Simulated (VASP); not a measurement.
Set up this calculation in VASP 6.6.1, as the native input.

| Item | Value |
| --- | --- |
| Task | relaxation of the atoms |
| Functional | PBEsol |
| Potentials or basis | VASP PAW PBE potentials, release 64 (S, W_sv) |
| Cutoff | 520 eV |
| k mesh | 12 × 12 × 1 |
| Occupations | gaussian, width 0.02 eV |
| Spin | no spin polarisation |
| Dipole correction | yes |
| Further INCAR settings | ALGO = Normal; EDIFF = 1e-07; IBRION = 2; EDIFFG = -0.002; NSW = 100 |

The structure of WS2 lies in POSCAR:

```
WS2
1.0
    3.1214700000      0.0000000000      0.0000000000
   -1.5607350000      2.7032723172      0.0000000000
    0.0000000000      0.0000000000     21.1420000000
S W
2 1
Direct
    0.6666666667      0.3333333333      0.4256929335
    0.6666666667      0.3333333333      0.5743070665
    0.3333333333      0.6666666667      0.5000000000
```

These files were run (other wordings do the same):

INCAR

```
SYSTEM = WS2
PREC     = Accurate       ! precision mode
ENCUT    = 520            ! plane-wave cutoff, eV
EDIFF    = 1E-7           ! SCF threshold, eV
ISMEAR   = 0              ! smearing method
SIGMA    = 0.02           ! smearing width, eV
LREAL    = .FALSE.        ! projectors in reciprocal space
LASPH    = .TRUE.         ! aspherical terms in the spheres
NELM     = 60             ! most SCF steps
ALGO     = Normal         ! electronic algorithm
ISIF     = 2              ! what is computed and relaxed
LWAVE    = .FALSE.        ! write WAVECAR
LCHARG   = .FALSE.        ! write CHGCAR
LDIPOL   = .TRUE.       
IDIPOL   = 3            
DIPOL    = 0.5 0.5 0.500
GGA      = PS             ! functional
IBRION   = 2              ! ionic algorithm
NSW      = 100            ! ionic steps
EDIFFG   = -0.002         ! ionic threshold
```

KPOINTS

```
regular mesh
0
G
  12 12 1
  0 0 0
```

Potentials or basis: VASP PAW PBE potentials, release 64 (S, W_sv).

Run with:

```bash
$ cat potpaw_PBE.64/S/POTCAR potpaw_PBE.64/W_sv/POTCAR > POTCAR
$ mpirun -np 1 vasp_std > vasp.out
```

Results of the run:

| Quantity | Value |
| --- | --- |
| Energy gained by relaxing | 0.2 meV/atom |
| Ionic steps | 2 |
| Band gap on the k mesh | 1.97 eV (least direct gap 2.06 eV) |

Caveat: spin-orbit coupling is left out, which moves the levels of the heavy elements.

Run time: 3.1 min on 1 thread of Intel Xeon 8481C (shared host), peak memory 0.31 GiB.
